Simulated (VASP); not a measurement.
# Be (P6_3/mmc) in VASP: a series of runs

Runs on Be. Level: LDA. Tasks: single point.

Program: VASP 6.6.1. These are calculated values, not measurements. Logs are shortened: lines on timing, memory, paths and dates and some standing lists are left out, and cuts for length are marked.

## (1) The cell of the first run

Symmetry: P6_3/mmc, No. 194, hexagonal system. Conventional cell: a = 2.228 Å, b = 2.228 Å, c = 3.512 Å, α = 90.00°, β = 90.00°, γ = 120.00°. Be (site symmetry -6m2) has 12 Be at 2.18 to 2.23 Å within 2.9 Å.

## (2) Single point, LDA

Contents of INCAR:

```
SYSTEM = Be
PREC = Accurate
ENCUT = 600
EDIFF = 1E-6
ISMEAR = 0
SIGMA = 0.05
LREAL = .FALSE.
LASPH = .TRUE.
NELM = 120
ALGO = Normal
ISIF = 2
LWAVE = .FALSE.
LCHARG = .TRUE.
LELF = .TRUE.
LVHAR = .TRUE.
NBANDS = 9
GGA_COMPAT = .FALSE.
```

Contents of KPOINTS:

```
regular mesh
0
G
  24 24 13
  0 0 0
```

Contents of POSCAR:

```
Be
1.0
    2.2281606107      0.0000000000      0.0000000000
   -1.1140803054      1.9296436926      0.0000000000
    0.0000000000      0.0000000000      3.5115684924
Be
2
Direct
    0.3333333333      0.6666666667      0.2500000000
    0.6666666667      0.3333333333      0.7500000000
```

Potentials or basis: VASP PAW LDA potentials, release 64 (Be).

Launch:

```
> cat potpaw_LDA.64/Be/POTCAR > POTCAR
> mpirun -np 1 vasp_std > vasp.out
```

OUTCAR:

```text
SYSTEM = Be
   PREC = Accurate
   ENCUT = 600
   EDIFF = 1E-6
   ISMEAR = 0
   LREAL = .FALSE.
   LASPH = .TRUE.
   NELM = 120
   ISIF = 2

 ion  position               nearest neighbor table
   1  0.333  0.667  0.250-   2 2.18   2 2.18   2 2.18   2 2.18   2 2.18   2 2.18
   2  0.667  0.333  0.750-   1 2.18   1 2.18   1 2.18   1 2.18   1 2.18   1 2.18

  LATTYP: Found a hexagonal cell.
 ALAT       =     2.2281606107
 C/A-ratio  =     1.5759943316

  Lattice vectors:

 A1 = (   2.2281606107,   0.0000000000,   0.0000000000)
 A2 = (  -1.1140803054,   1.9296436926,   0.0000000000)
 A3 = (   0.0000000000,   0.0000000000,   3.5115684924)

Analysis of symmetry for initial positions (statically):
=====================================================================
 Subroutine PRICEL returns:
 Original cell was already a primitive cell.

 Routine SETGRP: Setting up the symmetry group for a
 hexagonal supercell.

 Subroutine GETGRP returns: Found 24 space group operations
 (whereof 12 operations were pure point group operations)
 out of a pool of 24 trial point group operations.

The static configuration has the point symmetry D_3d.
 The point group associated with its full space group is D_6h.

Analysis of symmetry for dynamics (positions and initial velocities):
=====================================================================
 Subroutine PRICEL returns:
 Original cell was already a primitive cell.

 Routine SETGRP: Setting up the symmetry group for a
 hexagonal supercell.

 Subroutine GETGRP returns: Found 24 space group operations
 (whereof 12 operations were pure point group operations)
 out of a pool of 24 trial point group operations.

The dynamic configuration has the point symmetry D_3d.
 The point group associated with its full space group is D_6h.

 Subroutine INISYM returns: Found 24 space group operations
 (whereof 12 operations are pure point group operations),
 and found     1 'primitive' translations

----------------------------------------------------------------------------------------

                                     Primitive cell

  volume of cell :      15.0982

  direct lattice vectors                    reciprocal lattice vectors
     2.228160611  0.000000000  0.000000000     0.448800681  0.259115194  0.000000000
    -1.114080305  1.929643693  0.000000000     0.000000000  0.518230388  0.000000000
     0.000000000  0.000000000  3.511568492     0.000000000  0.000000000  0.284773030

  length of vectors
     2.228160611  2.228160611  3.511568492     0.518230388  0.518230388  0.284773030

  position of ions in fractional coordinates (direct lattice)
     0.333333333  0.666666667  0.250000000
     0.666666667  0.333333333  0.750000000

  ion indices of the primitive-cell ions
   primitive index   ion index
                 1           1
                 2           2

----------------------------------------------------------------------------------------

 KPOINTS: regular mesh

Automatic generation of k-mesh.
 Grid dimensions read from file:
 generate k-points for:   24   24   13

 Generating k-lattice:

  Cartesian coordinates                     Fractional coordinates (reciprocal lattice)
     0.018700028  0.010796466  0.000000000     0.041666667 -0.000000000  0.000000000
     0.000000000  0.021592933  0.000000000     0.000000000  0.041666667  0.000000000
     0.000000000  0.000000000  0.021905618     0.000000000  0.000000000  0.076923077

  Length of vectors
     0.021592933  0.021592933  0.021905618

  Shift w.r.t. Gamma in fractional coordinates (k-lattice)
     0.000000000  0.000000000  0.000000000

 Subroutine IBZKPT returns following result:
 ===========================================

 Found    427 irreducible k-points:

 Following reciprocal coordinates:
            Coordinates               Weight
  0.000000  0.000000  0.000000      1.000000
  0.041667  0.000000  0.000000      6.000000
  0.083333  0.000000  0.000000      6.000000
  0.125000  0.000000  0.000000      6.000000
  0.166667  0.000000  0.000000      6.000000
  0.208333 -0.000000  0.000000      6.000000
[... 16 lines left out ...]
  0.416667  0.041667  0.000000     12.000000
  0.458333  0.041667  0.000000     12.000000
 [... further k-points ...]
   k-points           NKPTS =    427   k-points in BZ     NKDIM =    427   number of bands    NBANDS=      9
   number of dos      NEDOS =    301   number of ions     NIONS =      2
   total plane-waves  NPLWV =   9072
   dimension x,y,z NGX =    18 NGY =   18 NGZ =   28
   dimension x,y,z NGXF=    36 NGYF=   36 NGZF=   56
   ions per type =               2
   NGX,Y,Z   is equivalent  to a cutoff of  13.43, 13.43, 13.26 a.u.
   NGXF,Y,Z  is equivalent  to a cutoff of  26.86, 26.86, 26.51 a.u.
 SYSTEM =  Be
   PREC   = accura    normal or accurate (medium, high low for compatibility)
   ISTART =      0    job   : 0-new  1-cont  2-samecut
   ICHARG =      2    charge: 1-file 2-atom 10-const
   ISPIN  =      1    spin polarized calculation?
   LNONCOLLINEAR =      F non collinear calculations
   LSORBIT =      F    spin-orbit coupling
   LASPH  =      T    aspherical Exc in radial PAW
   ENCUT  =  600.0 eV  44.10 Ry    6.64 a.u.   4.45  4.45  7.01*2*pi/ulx,y,z
   NELM   =    120;   NELMIN=  2; NELMDL= -5     # of ELM steps
   EDIFF  = 0.1E-05   stopping-criterion for ELM
   LREAL  =      F    real-space projection
   EDIFFG = 0.1E-04   stopping-criterion for IOM
   NSW    =      0    number of steps for IOM
   IBRION =     -1    ionic relax: 0-MD 1-quasi-New 2-CG
   NFREE  =      0    steps in history (QN), initial steepest desc. (CG)
   ISIF   =      2    stress and relaxation
   ISYM   =      2    0-nonsym 1-usesym 2-fastsym
   POTIM  = 0.5000    time-step for ionic-motion
   TEBEG  =    0.0;   TEEND  =   0.0 temperature during run
   PSTRESS=    0.0 pullay stress
   NELECT =       4.0000    total number of electrons
   NUPDOWN=      -1.0000    fix difference up-down
   EMIN   =  10.00;   EMAX   =-10.00  energy-range for DOS
   EFERMI =   0.00;   METHOD = LEGACY
   ISMEAR =     0;   SIGMA  =   0.05  broadening in eV -4-tet -1-fermi 0-gaus
   EFERMI_NEDOS =   21; number of points for ismear=-14 and -15
   IALGO  =     38    algorithm
   IMIX   =      4    mixing-type and parameters
     AMIX     =   0.40;   BMIX     =  1.00
     AMIX_MAG =   1.60;   BMIX_MAG =  1.00
  volume/ion in A,a.u.               =       7.55        50.94
  Fermi-wavevector in a.u.,A,eV,Ry     =   1.051445  1.986943 15.041739  1.105537
  Thomas-Fermi vector in A             =   2.186488
   LORBIT       =      0    0 simple, 1 ext, 2 COOP (PROOUT), +10 PAW based schemes
   GGA     = CA    functional components
   LHFCALC =     F    Hartree Fock is set to
   AEXX    =    0.0000 exact exchange contribution
   IVDW    =     0    specifies the selected vdW correction
   LEPSILON=     F    determine dielectric tensor
   LRPA    =     F    only Hartree local field effects (RPA)
 non-spin polarized calculation
 Gauss-broadening in eV      SIGMA  =   0.05
  energy-cutoff  :      600.00
  volume of cell :       15.10
 maximum number of plane-waves:       527
 NGX is ok and might be reduce to    18

 number of electron       4.0000000 magnetization

 Free energy of the ion-electron system (eV)
  ---------------------------------------------------
  ext. energy  EPLUGINS =         0.00000000
  ---------------------------------------------------
  free energy    TOTEN  =        -8.41772500 eV

  energy without entropy =       -8.41750891  energy(sigma->0) =       -8.41761696

 E-fermi :   7.1024     XC(G=0): -10.7742

 val. band max:        7.0894684131   @ k =   0.2917   0.2917   0.0000
 cond. band min:       7.1116278421   @ k =   0.2917   0.2917   0.0000
 fundamental gap:      0.0221594290
 Fermi energy:         7.1023612614

 k-point     1 :       0.0000    0.0000    0.0000
  band No.  band energies     occupation
      1      -4.3008      2.00000
      2       2.5343      2.00000
      3       8.5258      0.00000
      4      23.4844      0.00000
      5      23.4844      0.00000
      6      26.4067      0.00000
      7      26.4067      0.00000
      8      28.4722      0.00000
      9      35.1680      0.00000

 k-point     2 :       0.0417    0.0000    0.0000
  band No.  band energies     occupation
      1      -4.2509      2.00000
      2       2.6017      2.00000
      3       8.5363      0.00000
      4      23.0663      0.00000
      5      23.1469      0.00000
      6      26.4186      0.00000
      7      26.5916      0.00000
      8      28.3807      0.00000
      9      34.1085      0.00000

 k-point     3 :       0.0833    0.0000    0.0000
  band No.  band energies     occupation
      1      -4.1013      2.00000
      2       2.8038      2.00000
      3       8.5661      0.00000
      4      21.9588      0.00000
      5      22.3808      0.00000
      6      26.4235      0.00000
      7      26.8817      0.00000
      8      28.0799      0.00000
      9      32.5304      0.00000

 k-point     4 :       0.1250    0.0000    0.0000
  band No.  band energies     occupation
      1      -3.8517      2.00000
      2       3.1403      2.00000
      3       8.6085      0.00000
      4      20.4466      0.00000
      5      21.4796      0.00000
      6      26.3621      0.00000
      7      26.9771      0.00000
      8      27.4935      0.00000
      9      30.8324      0.00000
[... 205 lines left out ...]
 k-point    22 :       0.3750    0.0417    0.0000
  band No.  band energies     occupation
      1       0.2039      2.00000
      2       6.2106      2.00000
      3       8.5143      0.00000
      4      13.6260      0.00000
      5      16.5873      0.00000
      6      16.9459      0.00000
      7      19.8318      0.00000
      8      24.6622      0.00000
      9      27.9362      0.00000

 k-point    23 :       0.4167    0.0417    0.0000
  band No.  band energies     occupation
      1       1.1141      2.00000
      2       5.1249      2.00000
      3       9.6995      0.00000
      4      13.8745      0.00000
      5      15.3033      0.00000
      6      16.1217      0.00000
      7      19.0602      0.00000
      8      24.4684      0.00000
      9      27.9549      0.00000

 k-point    24 :       0.4583    0.0417    0.0000
  band No.  band energies     occupation
      1       1.8983      2.00000
      2       4.2322      2.00000
      3      10.7008      0.00000
      4      14.0697      0.00000
      5      14.1549      0.00000
      6      15.7682      0.00000
      7      18.6554      0.00000
      8      24.3699      0.00000
      9      27.9672      0.00000

 [... further k-points ...]

------------------------ aborting loop because EDIFF is reached ----------------------------------------

  FORCE on cell =-STRESS in cart. coord.  units (eV):
  Direction    XX          YY          ZZ          XY          YZ          ZX
  --------------------------------------------------------------------------------------
  -------------------------------------------------------------------------------------
  Total        0.0439671      0.0439671      0.0443706     -0.0000000      0.0000000     -0.0000000
  in kB        4.6656632      4.6656632      4.7084790     -0.0000000      0.0000000     -0.0000000
  external PRESSURE =       4.6799351 kB  Pullay stress =       0.0000000 kB

 VOLUME and BASIS-vectors are now :
 -----------------------------------------------------------------------------
  energy-cutoff  :      600.00
  volume of cell :       15.10
      direct lattice vectors                 reciprocal lattice vectors
     2.228160611  0.000000000  0.000000000     0.448800681  0.259115194  0.000000000
    -1.114080305  1.929643693  0.000000000     0.000000000  0.518230388  0.000000000
     0.000000000  0.000000000  3.511568492     0.000000000  0.000000000  0.284773030

 POSITION                                       TOTAL-FORCE (eV/Angst)
 -----------------------------------------------------------------------------------
     -0.00000      1.28643      0.87789        -0.000000      0.000000      0.000000
      1.11408      0.64321      2.63368         0.000000     -0.000000      0.000000
 -----------------------------------------------------------------------------------
    total drift:                                0.000000     -0.000000      0.000000

  FREE ENERGIE OF THE ION-ELECTRON SYSTEM (eV)
  ---------------------------------------------------
  free  energy   TOTEN  =        -8.4177250021 eV

  energy  without entropy=       -8.4175089095  energy(sigma->0) =       -8.41761696
```

It took 39 s on 1 thread of Intel Xeon (Emerald Rapids), shared host; peak memory 0.17 GiB.

What came out:

```
Free energy            : -8.4177 eV
Pressure               : 0.5 GPa
Band gap on the k mesh : zero (bands 2 and 3 overlap by 2.10 eV)
```

Levels at points of the mesh, in eV from the Fermi level:
```tsv
k point	band 1	band 2	band 3	band 4	band 5	band 6	band 7
(0.00, 0.00, 0.00)	-11.40	-4.57	1.42	16.38	16.38	19.30	19.30
(0.50, 0.00, 0.00)	-5.10	-3.07	3.73	6.72	7.11	9.65	10.62
```

## (3) Single point, LDA

This run uses another cell than the first one, of 7.44 Å³/atom.

Edit INCAR of step 2 so:

```diff
@@ -12,5 +12,4 @@
 LWAVE = .FALSE.
-LCHARG = .TRUE.
-LELF = .TRUE.
-LVHAR = .TRUE.
+LCHARG = .FALSE.
+GGA = CA
 NBANDS = 9
```

Contents of KPOINTS:

```
Automatic mesh
0
G
  24 24 13
  0 0 0
```

Contents of POSCAR:

```
Be
1.0
    2.2169636348      0.0000000000      0.0000000000
   -1.1084818174      1.9199468270      0.0000000000
    0.0000000000      0.0000000000      3.4939221218
Be
2
Direct
    0.3333333333      0.6666666667      0.2500000000
    0.6666666667      0.3333333333      0.7500000000
```

Potentials or basis: VASP PAW LDA potentials, release 64 (Be).

Launch:

```
> cat potpaw_LDA.64/Be/POTCAR > POTCAR
> mpirun -np 1 vasp_std > vasp.out
```

Run time: 50 s. Hardware: 1 thread of Intel Xeon 8481C, shared host; peak memory 0.16 GiB.

The run converged. Its results:

```yaml
Free_energy: -8.4156 eV
Pressure: 2.5 GPa
Band_gap_on_the_k_mesh: zero (bands 2 and 3 overlap by 2.12 eV)
```

Stress tensor (GPa, compression positive):
```
2.44 0.00 0.00
0.00 2.44 0.00
0.00 0.00 2.71
```

Levels at points of the mesh, in eV from the Fermi level:
```
           k point  band 1  band 2  band 3  band 4  band 5
(0.00, 0.00, 0.00)  -11.48   -4.62    1.48   16.58   16.58
(0.50, 0.00, 0.00)   -5.16   -3.08    3.77    6.77    7.21
```

## (4) Single point, LDA

Contents of INCAR:

```
SYSTEM = Be
  PREC = Accurate
  ENCUT = 600
  EDIFF = 1E-6
  ISMEAR = 0
  SIGMA = 0.05
  LREAL = .False.
  LASPH = .True.
  NELM = 120
  ALGO = Normal
  ISIF = 2
  LWAVE = .False.
  LCHARG = .False.
  GGA = CA
  NBANDS = 9
  GGA_COMPAT = .False.
```

Contents of KPOINTS:

```
regular mesh
0
Gamma
  24 24 13
  0 0 0
```

Contents of POSCAR:

```
Be
1.0
    2.2281606107      0.0000000000      0.0000000000
   -1.1140803054      1.9296436926      0.0000000000
    0.0000000000      0.0000000000      3.5115684924
Be
2
Direct
    0.3333333333      0.6666666667      0.2500000000
    0.6666666667      0.3333333333      0.7500000000
```

Launch:

```
> cat potpaw_LDA.64/Be/POTCAR > POTCAR
> mpirun -np 1 vasp_std > vasp.out
```

Run time: 43 s. Hardware: 1 thread of Intel Xeon 8481C, shared host; peak memory 0.17 GiB.

The run converged. Its results:

```yaml
Free_energy: -8.4177 eV
Pressure: 0.5 GPa
Band_gap_on_the_k_mesh: zero (bands 2 and 3 overlap by 2.10 eV)
```

Levels at points of the mesh, in eV from the Fermi level:
```csv
k point,band 1,band 2,band 3,band 4,band 5,band 6
"(0.00, 0.00, 0.00)",-11.40,-4.57,1.42,16.38,16.38,19.30
"(0.50, 0.00, 0.00)",-5.10,-3.07,3.73,6.72,7.11,9.65
```

[end of part 1 of 2]

The gap in the log of VASP goes by the Fermi energy; the results here count the filled bands.